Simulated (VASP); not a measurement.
Write the native input for VASP 6.6.1 that does the following.

- Task: single point
- Functional: PBE
- Potentials or basis: VASP PAW PBE potentials, release 64 (Hf_pv)
- Cutoff: 500 eV
- k mesh: 12 × 12 × 12
- Occupations: fermi-dirac, width 0.1 eV
- Spin: no spin polarisation
- Dipole correction: no
- Further INCAR settings: ALGO = Normal; EDIFF = 1e-06; NBANDS = 17

The structure of Hf lies in POSCAR:

```
Hf
1.0
    0.0000000000      3.1004011274      3.1004011274
    3.1004011274      0.0000000000      3.1004011274
    3.1004011274      3.1004011274      0.0000000000
Hf
2
Direct
   -0.1250000000     -0.1250000000     -0.1250000000
    0.1250000000      0.1250000000      0.1250000000
```

This isn't the form of Hf at room conditions, which is hcp.

One way to write it, as run:

INCAR

```
SYSTEM = Hf
PREC = Accurate
ENCUT = 500
EDIFF = 1E-6
ISMEAR = -1
SIGMA = 0.1
LREAL = .False.
LASPH = .True.
NELM = 120
ALGO = Normal
ISIF = 2
LWAVE = .False.
LCHARG = .True.
GGA = PE
LELF = .True.
LVHAR = .True.
NBANDS = 17
GGA_COMPAT = .False.
```

KPOINTS

```
Automatic mesh
0
Gamma
  12 12 12
  0 0 0
```

Potentials or basis: VASP PAW PBE potentials, release 64 (Hf_pv).

The run is started by

```sh
$ cat potpaw_PBE.64/Hf_pv/POTCAR > POTCAR
$ mpirun -np 1 vasp_std > vasp.out
```

It gave:

```
Pressure               : 5.3 GPa
Band gap on the k mesh : zero (bands 10 and 11 overlap by 0.64 eV)
```

Caveat: the cell stands under pressure; spin-orbit coupling is left out, which moves the levels of the heavy elements.

Run time: 28 s on 1 thread of Intel Xeon 8481C, with other jobs on the host, peak memory 0.21 GiB.
